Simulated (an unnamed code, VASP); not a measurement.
One calculation of SnSe2, two programs

```
CELL_PARAMETERS angstrom
3.83974 0.00000 0.00000
-1.91987 3.32531 0.00000
0.00000 0.00000 6.00896
ATOMIC_POSITIONS crystal
Sn 0.00000 0.00000 0.00000
Se 0.33333 0.66667 0.26522
Se 0.66667 0.33333 0.73478
```

Alike in both runs: functional PBE; dispersion D3(BJ); k mesh 12 × 12 × 6; no spin polarisation.

The unnamed code relaxed the structure, and its values are those at the end. VASP's run is a single point on that final structure, the one shown.

```csv
,VASP,unnamed code
version,VASP 6.6.1,unnamed code
potentials or method,"VASP PAW PBE potentials, release 64 (Sn_d, Se)","scalar-relativistic, plane waves, PAW"
plane-wave cutoff (eV),520,420
occupations,"gaussian, width 0.01 eV",fixed
valence electrons in the cell,26,46
```

The unnamed code gave:

| Quantity | Value |
| --- | --- |
| gap on the k mesh at the Fermi level (eV) | 0.35 |
| least direct gap on the mesh (eV) | 0.82 |
| pressure (GPa) | 0.0 |
| rms of the force components (eV/Å) | 0.000 |

**Question.** Estimate VASP's values.

**Answer.** gap on the k mesh at the Fermi level (eV): 0.34; least direct gap on the mesh (eV): 0.81; pressure (GPa): 0.1; rms of the force components (eV/Å): 0.006.

VASP's potentials hold 26 valence electrons a cell and the unnamed code's 46, so a difference there can come from the potentials and not from the codes.

Cost of the runs:

|  | unnamed code | VASP |
| --- | --- | --- |
| wall time | 73 s | not given |
| run on | 1 thread | 1 core |
| processor | Intel Xeon Platinum 8375C (Ice Lake) | Intel Xeon 6975P-C (Granite Rapids) |
| launch command | `dft run input.yaml --threads 1 --pin off --max-ram 3072MiB --backend cpu --events-out ev --progress --plain --runs-dir out` | `mpirun -np 1 vasp_std > vasp.out` |

Each run was timed once on a host shared with other jobs, which can slow it. The unnamed code's time covers its whole relaxation, of 6 steps. The unnamed code was a development build. These times show the scale of the cost.
